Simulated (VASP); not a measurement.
# V2F (Fd-3m) in VASP: relaxation of cell and atoms with PBE

Aim: the relaxation of cell and atoms of V2F with PBE.

Program: VASP 6.6.1. These are calculated values, not measurements. Logs are shortened: lines on timing, memory, paths and dates and some standing lists are left out, and cuts for length are marked.

## 1. The cell of the first run

Symmetry: Fd-3m, No. 227, cubic system. Conventional cell: a = 6.985 Å, b = 6.985 Å, c = 6.985 Å, α = 90.00°, β = 90.00°, γ = 90.00°. Within 3.3 Å of V (site symmetry -3m) lie 6 V at 2.47 Å and 6 F at 2.90 Å. Within 3.8 Å of F (site symmetry -43m) lie 12 V at 2.90 Å and 4 F at 3.02 Å.

## 2. Relaxation of cell and atoms, PBE

Contents of INCAR:

```
SYSTEM = V2F
PREC     = Accurate       ! precision mode
ENCUT    = 600            ! plane-wave cutoff, eV
EDIFF    = 1E-7           ! SCF threshold, eV
ISMEAR   = 0              ! smearing method
SIGMA    = 0.1            ! smearing width, eV
LREAL    = .FALSE.        ! projectors in reciprocal space
LASPH    = .TRUE.         ! aspherical terms in the spheres
NELM     = 60             ! most SCF steps
ALGO     = Normal         ! electronic algorithm
ISIF     = 3              ! what is computed and relaxed
LWAVE    = .FALSE.        ! write WAVECAR
LCHARG   = .FALSE.        ! write CHGCAR
GGA      = PE             ! functional
IBRION   = 2              ! ionic algorithm
NSW      = 100            ! ionic steps
EDIFFG   = -0.01          ! ionic threshold
```

Contents of KPOINTS:

```
Automatic mesh
0
G
  10 10 10
  0 0 0
```

Contents of POSCAR:

```
V2F
1.0
    0.0000000000      3.4927210377      3.4927210377
    3.4927210377      0.0000000000      3.4927210377
    3.4927210377      3.4927210377      0.0000000000
V F
4 2
Direct
    0.1250000000      0.1250000000      0.1250000000
    0.6250000000      0.1250000000      0.1250000000
    0.1250000000      0.1250000000      0.6250000000
    0.1250000000      0.6250000000      0.1250000000
    0.5000000000      0.5000000000      0.5000000000
    0.7500000000      0.7500000000      0.7500000000
```

Potentials or basis: VASP PAW PBE potentials, release 64 (V_sv, F).

Launch:

```bash
cat potpaw_PBE.64/V_sv/POTCAR potpaw_PBE.64/F/POTCAR > POTCAR
mpirun -np 1 vasp_std > vasp.out
```

OUTCAR:

```text
SYSTEM = V2F
   PREC = Accurate
   ENCUT = 600
   EDIFF = 1E-7
   ISMEAR = 0
   LREAL = .FALSE.
   LASPH = .TRUE.
   NELM = 60
   ISIF = 3
   GGA = PE
   IBRION = 2
   NSW = 100
   EDIFFG = -0.01

 ion  position               nearest neighbor table
   1  0.125  0.125  0.125-   2 2.47   3 2.47   4 2.47   3 2.47   4 2.47   2 2.47
   2  0.625  0.125  0.125-   1 2.47   3 2.47   4 2.47   1 2.47   3 2.47   4 2.47
   3  0.125  0.125  0.625-   1 2.47   1 2.47   2 2.47   4 2.47   4 2.47   2 2.47
   4  0.125  0.625  0.125-   1 2.47   3 2.47   1 2.47   2 2.47   3 2.47   2 2.47
   5  0.500  0.500  0.500-
   6  0.750  0.750  0.750-

  LATTYP: Found a face centered cubic cell.
 ALAT       =     6.9854420754

  Lattice vectors:

 A1 = (   0.0000000000,   3.4927210377,   3.4927210377)
 A2 = (   3.4927210377,   0.0000000000,   3.4927210377)
 A3 = (   3.4927210377,   3.4927210377,   0.0000000000)

Analysis of symmetry for initial positions (statically):
=====================================================================
 Subroutine PRICEL returns:
 Original cell was already a primitive cell.

 Routine SETGRP: Setting up the symmetry group for a
 face centered cubic supercell.

 Subroutine GETGRP returns: Found 48 space group operations
 (whereof 24 operations were pure point group operations)
 out of a pool of 48 trial point group operations.

The static configuration has the point symmetry T_d .
 The point group associated with its full space group is O_h .

Analysis of symmetry for dynamics (positions and initial velocities):
=====================================================================
 Subroutine PRICEL returns:
 Original cell was already a primitive cell.

 Routine SETGRP: Setting up the symmetry group for a
 face centered cubic supercell.

 Subroutine GETGRP returns: Found 48 space group operations
 (whereof 24 operations were pure point group operations)
 out of a pool of 48 trial point group operations.

The dynamic configuration has the point symmetry T_d .
 The point group associated with its full space group is O_h .

 Subroutine INISYM returns: Found 48 space group operations
 (whereof 24 operations are pure point group operations),
 and found     1 'primitive' translations

----------------------------------------------------------------------------------------

[... 103 lines left out ...]
   NSW    =    100    number of steps for IOM
   IBRION =      2    ionic relax: 0-MD 1-quasi-New 2-CG
   NFREE  =      1    steps in history (QN), initial steepest desc. (CG)
   ISIF   =      3    stress and relaxation
   ISYM   =      2    0-nonsym 1-usesym 2-fastsym
   POTIM  = 0.5000    time-step for ionic-motion
   TEBEG  =    0.0;   TEEND  =   0.0 temperature during run
   PSTRESS=    0.0 pullay stress
   NELECT =      66.0000    total number of electrons
   NUPDOWN=      -1.0000    fix difference up-down
   EMIN   =  10.00;   EMAX   =-10.00  energy-range for DOS
   EFERMI =   0.00;   METHOD = LEGACY
   ISMEAR =     0;   SIGMA  =   0.10  broadening in eV -4-tet -1-fermi 0-gaus
   EFERMI_NEDOS =   21; number of points for ismear=-14 and -15
   IALGO  =     38    algorithm
   IMIX   =      4    mixing-type and parameters
     AMIX     =   0.40;   BMIX     =  1.00
     AMIX_MAG =   1.60;   BMIX_MAG =  1.00
  volume/ion in A,a.u.               =      14.20        95.84
  Fermi-wavevector in a.u.,A,eV,Ry     =   1.503427  2.841064 30.753135  2.260292
  Thomas-Fermi vector in A             =   2.614538
   LORBIT       =      0    0 simple, 1 ext, 2 COOP (PROOUT), +10 PAW based schemes
   GGA     = PE    functional components
   LHFCALC =     F    Hartree Fock is set to
   AEXX    =    0.0000 exact exchange contribution
   IVDW    =     0    specifies the selected vdW correction
   LEPSILON=     F    determine dielectric tensor
   LRPA    =     F    only Hartree local field effects (RPA)
 conjugate gradient relaxation of ions
 non-spin polarized calculation
 Gauss-broadening in eV      SIGMA  =   0.10
  energy-cutoff  :      600.00
  volume of cell :       85.22
 maximum number of plane-waves:      2874
   NGX = 19   NGY = 19   NGZ = 19

 number of electron      65.9999992 magnetization

 Free energy of the ion-electron system (eV)
  ---------------------------------------------------
  ext. energy  EPLUGINS =         0.00000000
  ---------------------------------------------------
  free energy    TOTEN  =       -36.93540043 eV

  energy without entropy =      -36.88795661  energy(sigma->0) =      -36.91167852

 E-fermi :   6.5453     XC(G=0): -11.2136

 val. band max:        6.5448297665   @ k =   0.5000   0.4000   0.0000
 cond. band min:       6.5511191907   @ k =  -0.4000   0.3000   0.0000
 fundamental gap:      0.0062894242
 Fermi energy:         6.5452565313

 k-point     1 :       0.0000    0.0000    0.0000
  band No.  band energies     occupation
      1     -57.5367      2.00000
      2     -57.2437      2.00000
      3     -57.2437      2.00000
      4     -57.2437      2.00000
      5     -32.1128      2.00000
      6     -31.6451      2.00000
[... 997 lines left out ...]
     38       7.6928      0.00000
     39       7.7335      0.00000

 [... further k-points ...]

------------------------ aborting loop because EDIFF is reached ----------------------------------------

  FORCE on cell =-STRESS in cart. coord.  units (eV):
  Direction    XX          YY          ZZ          XY          YZ          ZX
  --------------------------------------------------------------------------------------
  -------------------------------------------------------------------------------------
  Total       -0.0181216     -0.0181216     -0.0181216      0.0000000      0.0000000      0.0000000
  in kB       -0.3407095     -0.3407095     -0.3407095      0.0000000      0.0000000      0.0000000
  external PRESSURE =      -0.3407095 kB  Pullay stress =       0.0000000 kB

 VOLUME and BASIS-vectors are now :
 -----------------------------------------------------------------------------
  energy-cutoff  :      600.00
  volume of cell :       85.22
      direct lattice vectors                 reciprocal lattice vectors
     0.000000000  3.492721038  3.492721038    -0.143154863  0.143154863  0.143154863
     3.492721038  0.000000000  3.492721038     0.143154863 -0.143154863  0.143154863
     3.492721038  3.492721038  0.000000000     0.143154863  0.143154863 -0.143154863

 POSITION                                       TOTAL-FORCE (eV/Angst)
 -----------------------------------------------------------------------------------
      0.87318      0.87318      0.87318         0.000000      0.000000     -0.000000
      0.87318      2.61954      2.61954         0.000000      0.000000     -0.000000
      2.61954      2.61954      0.87318         0.000000      0.000000     -0.000000
      2.61954      0.87318      2.61954         0.000000      0.000000     -0.000000
      3.49272      3.49272      3.49272        -0.000000     -0.000000     -0.000000
      5.23908      5.23908      5.23908         0.000000      0.000000      0.000000
 -----------------------------------------------------------------------------------
    total drift:                                0.000000     -0.000000      0.000000

  FREE ENERGIE OF THE ION-ELECTRON SYSTEM (eV)
  ---------------------------------------------------
  free  energy   TOTEN  =       -36.9354004325 eV

  energy  without entropy=      -36.8879566079  energy(sigma->0) =      -36.91167852

 reached required accuracy - stopping structural energy minimisation
```

It took 5.9 min on 1 thread of AMD EPYC 7R43 (Zen 3), shared host; peak memory 0.29 GiB.

Results:

```yaml
Free_energy: -36.9354 eV
Pressure_after_relaxing: 0.0 GPa
Band_gap_on_the_k_mesh: zero (bands 33 and 34 overlap by 0.66 eV)
```

Final structure:
```yaml
crystal:
  lattice:
    - [0.00000, 3.49272, 3.49272]
    - [3.49272, 0.00000, 3.49272]
    - [3.49272, 3.49272, 0.00000]
  atoms:
    - { symbol: V, position: [0.12500, 0.12500, 0.12500] }
    - { symbol: V, position: [0.62500, 0.12500, 0.12500] }
    - { symbol: V, position: [0.12500, 0.12500, 0.62500] }
    - { symbol: V, position: [0.12500, 0.62500, 0.12500] }
    - { symbol: F, position: [0.50000, 0.50000, 0.50000] }
    - { symbol: F, position: [0.75000, 0.75000, 0.75000] }
```

Caveat: the relaxation stopped at its first step, so nothing moved; the run has no spin polarisation. With open d or f shells a metallic result of PBE can be an artefact of self-interaction; +U or a hybrid may open a gap.
